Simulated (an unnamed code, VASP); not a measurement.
## PbO in VASP and in the unnamed code

INCAR

```
SYSTEM = PbO
PREC = Accurate ; ENCUT = 1340
EDIFF = 1E-6 ; ISMEAR = -1
SIGMA = 0.05 ; LREAL = .False.
LASPH = .True. ; NELM = 120
ALGO = Normal ; ISIF = 2
LWAVE = .False. ; LCHARG = .False.
GGA = B5 ; ALDAX = 1.0
AGGAX = 1.0 ; AGGAC = 1.0
ALDAC = 0.0 ; NBANDS = 28
GGA_COMPAT = .False.
```

File KPOINTS:

```
Automatic mesh
0
Gamma
  7 7 6
  0 0 0
```

POSCAR

```
PbO
1.0
    4.0164246111      0.0000000000      0.0000000000
    0.0000000000      4.0164246111      0.0000000000
    0.0000000000      0.0000000000      5.0431797749
Pb O
2 2
Direct
    0.5000000000      0.0000000000      0.7600000000
    0.0000000000      0.5000000000      0.2400000000
    0.5000000000      0.5000000000      0.0000000000
    0.0000000000      0.0000000000      0.0000000000
```

The input input.yaml:

```yaml
crystal:
  lattice:
    - [4.0164246111, 0.0, 0.0]
    - [0.0, 4.0164246111, 0.0]
    - [0.0, 0.0, 5.0431797749]
  atoms:
    - { symbol: Pb, position: [0.5, 0.0, 0.76] }
    - { symbol: Pb, position: [0.0, 0.5, 0.24] }
    - { symbol: O, position: [0.5, 0.5, 0.0] }
    - { symbol: O, position: [0.0, 0.0, 0.0] }
hamiltonian:
  xc: blyp
  pseudopotentials: { kind: paw }
kpoints:
  mp_grid: { grid: [7, 7, 6] }
scf:
  occupations: { method: fermi_dirac, width: 0.05 }
output:
  forces: true
  stress: true
  eigenvalues: true
  write_density: true
  write_potential: true
  elf: true
  volumetric_format: npy
```

Alike in both runs: task single point; functional BLYP; k mesh 7 × 7 × 6; occupations fermi-dirac, width 0.05 eV; no spin polarisation.

|  | VASP | unnamed code |
| --- | --- | --- |
| version | VASP 6.6.1 | unnamed code |
| potentials or method | VASP PAW PBE potentials, release 64 (Pb_d, O_h) | unnamed-code PAW |
| plane-wave cutoff (eV) | 1340 | 420 |
| valence electrons in the cell | 40 | 40 |

|  | VASP | unnamed code | unnamed code less VASP |
| --- | --- | --- | --- |
| gap on the k mesh at the Fermi level (eV) | 1.54 | 1.55 | +0.012 |
| least direct gap on the mesh (eV) | 2.42 | 2.40 | -0.018 |
| pressure (GPa) | 5.1 | 4.9 | -0.19 |
| traceless stress, the component that is largest in VASP (GPa) | -1.07 | -1.10 | -0.027 |
| rms of the force components (eV/Å) | 0.022 | 0.004 | -0.0184 |

VASP's potentials were made for PBE, not for BLYP. Atom by atom the forces differ by 0.026 eV/Å (rms over components).

Spin-orbit coupling is off throughout. Noted on the unnamed code's run: odd divisions of the mesh miss points on the zone boundary, where band edges often lie, so the gap on the mesh can be too wide.

Run times:

|  | VASP | unnamed code |
| --- | --- | --- |
| wall time | not given | 5.4 s |
| run on | 1 core | 2 threads |
| processor | Intel Xeon Platinum 8259CL (Skylake/Cascade Lake) | Arm Neoverse N1 |
| launch command | `mpirun -np 1 vasp_std > vasp.out` | `dft run input.yaml --threads 2 --pin off --max-ram 5120MiB --backend cpu --events-out ev --progress --plain --runs-dir out` |

Each time is that of a single run on a shared host, so it is rough. A time includes anything else that the run computed. The unnamed code was a development build. These times show the scale of the cost.
